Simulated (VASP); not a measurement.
Here is a VASP 6.6.1 calculation.

Contents of POSCAR:

```
BN
1.0
    0.0000000000      1.7406211898      1.7406211898
    1.7406211898      0.0000000000      1.7406211898
    1.7406211898      1.7406211898      0.0000000000
B N
1 1
Direct
    0.0000000000      0.0000000000      0.0000000000
    0.2500000000      0.2500000000      0.2500000000
```

INCAR.step1

```
SYSTEM = BN
PREC = Accurate
ENCUT = 660
ISMEAR = 0
SIGMA = 0.1
LREAL = .False.
LASPH = .True.
NELM = 120
GGA = PE
ALGO = Normal
EDIFF = 1E-5
LWAVE = .True.
LCHARG = .False.
GGA_COMPAT = .False.
IBRION = 2
ISIF = 3
EDIFFG = -0.005
NELMIN = 4
NSW = 100
```

Contents of INCAR.step2:

```
SYSTEM = BN
PREC = Accurate
ENCUT = 660
EDIFF = 1E-7
ISMEAR = 0
SIGMA = 0.1
LREAL = .False.
LASPH = .True.
NELM = 120
ALGO = Normal
ISIF = 3
LWAVE = .False.
LCHARG = .False.
METAGGA = R2SCAN
LMIXTAU = .True.
IBRION = 2
NSW = 80
EDIFFG = -0.05
PSTRESS = 519.0
ISTART = 1
GGA_COMPAT = .False.
NELMIN = 4
```

Contents of KPOINTS:

```
regular mesh
0
Gamma
  10 10 10
  0 0 0
```

Potentials or basis: VASP PAW PBE potentials, release 64 (B, N).

Run with:

```bash
$ cat potpaw_PBE.64/B/POTCAR potpaw_PBE.64/N/POTCAR > POTCAR
$ cp INCAR.step1 INCAR
$ mpirun -np 1 vasp_std > vasp.out
$ cp INCAR.step2 INCAR
$ mpirun -np 1 vasp_std > vasp.out
```

Question: What does it give for the relaxed cell?

Answer: a = 2.464 Å, b = 2.464 Å, c = 2.464 Å, α = 60.00°, β = 60.00°, γ = 60.00°.

Question: Estimate the band gap on the k mesh.

Answer: 5.10 eV (least direct gap 10.07 eV).

Final structure:
```yaml
crystal:
  lattice:
    - [0.00000, 1.74221, 1.74221]
    - [1.74221, 0.00000, 1.74221]
    - [1.74221, 1.74221, 0.00000]
  atoms:
    - { symbol: B, position: [0.00000, 0.00000, 0.00000] }
    - { symbol: N, position: [0.25000, 0.25000, 0.25000] }
```

Caveat: the cell is relaxed towards a set pressure, so the run minimises the enthalpy, not the energy. A k mesh can miss the band edges.

The r2SCAN cell relaxation behind this (2 atoms in its input) took 82 s (wall time) on one MPI rank of Intel Xeon 8481C. The host was shared with other jobs.
